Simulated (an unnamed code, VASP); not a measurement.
## Al2O3 in VASP and in the unnamed code

Contents of INCAR:

```
SYSTEM = Al2O3
  PREC = Accurate
  ENCUT = 600
  EDIFF = 1E-6
  ISMEAR = 0
  SIGMA = 0.05
  LREAL = .FALSE.
  LASPH = .TRUE.
  NELM = 120
  ALGO = Normal
  ISIF = 2
  LWAVE = .FALSE.
  LCHARG = .TRUE.
  GGA = PS
  LELF = .TRUE.
  LVHAR = .TRUE.
  NBANDS = 20
  GGA_COMPAT = .FALSE.
```

KPOINTS

```
Automatic mesh
0
G
  12 12 12
  0 0 0
```

The input POSCAR:

```
Al2O3
1.0
    1.5843909772      0.9147485572      5.1745709616
   -1.5843909772      0.9147485572      5.1745709616
    0.0000000000     -1.8294971144      5.1745709616
Al O
2 3
Direct
    0.8070612800      0.8070612800      0.8070612800
    0.3067396100      0.3067396100      0.3067396100
    0.9718274100      0.9718274100      0.9718274100
    0.4178758700      0.4178758700      0.4178758700
    0.1934948100      0.1934948100      0.1934948100
```

Input for the unnamed code:

```yaml
crystal:
  lattice:
    - [1.5843909772, 0.9147485572, 5.1745709616]
    - [-1.5843909772, 0.9147485572, 5.1745709616]
    - [0.0, -1.8294971144, 5.1745709616]
  atoms:
    - { symbol: Al, position: [0.80706128, 0.80706128, 0.80706128] }
    - { symbol: Al, position: [0.30673961, 0.30673961, 0.30673961] }
    - { symbol: O, position: [0.97182741, 0.97182741, 0.97182741] }
    - { symbol: O, position: [0.41787587, 0.41787587, 0.41787587] }
    - { symbol: O, position: [0.19349481, 0.19349481, 0.19349481] }
basis:
  ecutwfc: 420
kpoints:
  mp_grid: { grid: [12, 12, 12] }
hamiltonian:
  xc: pbesol
scf:
  occupations: { method: gaussian, width: 0.05 }
output:
  forces: true
  stress: true
  eigenvalues: true
```

Alike in both runs: task single point; functional PBEsol; k mesh 12 × 12 × 12; occupations gaussian, width 0.05 eV; no spin polarisation.

```csv
,VASP,unnamed code
version,VASP 6.6.1,unnamed code
potentials or method,"VASP PAW PBE potentials, release 64 (Al, O), cutoff 600 eV","scalar-relativistic, plane waves, PAW"
valence electrons in the cell,24,24
```

|  | VASP | unnamed code | unnamed code less VASP |
| --- | --- | --- | --- |
| gap on the k mesh at the Fermi level (eV) | 3.54 | 3.53 | -0.002 |
| least direct gap on the mesh (eV) | 3.54 | 3.53 | -0.002 |
| pressure (GPa) | 4.0 | 4.0 | 0.00 |
| traceless stress, the component that is largest in VASP (GPa) | 35.34 | 34.85 | -0.487 |
| rms of the force components (eV/Å) | 0.744 | 0.726 | -0.0180 |

VASP's potentials were made for PBE, not for PBEsol. Atom by atom the forces differ by 0.019 eV/Å (rms over components).
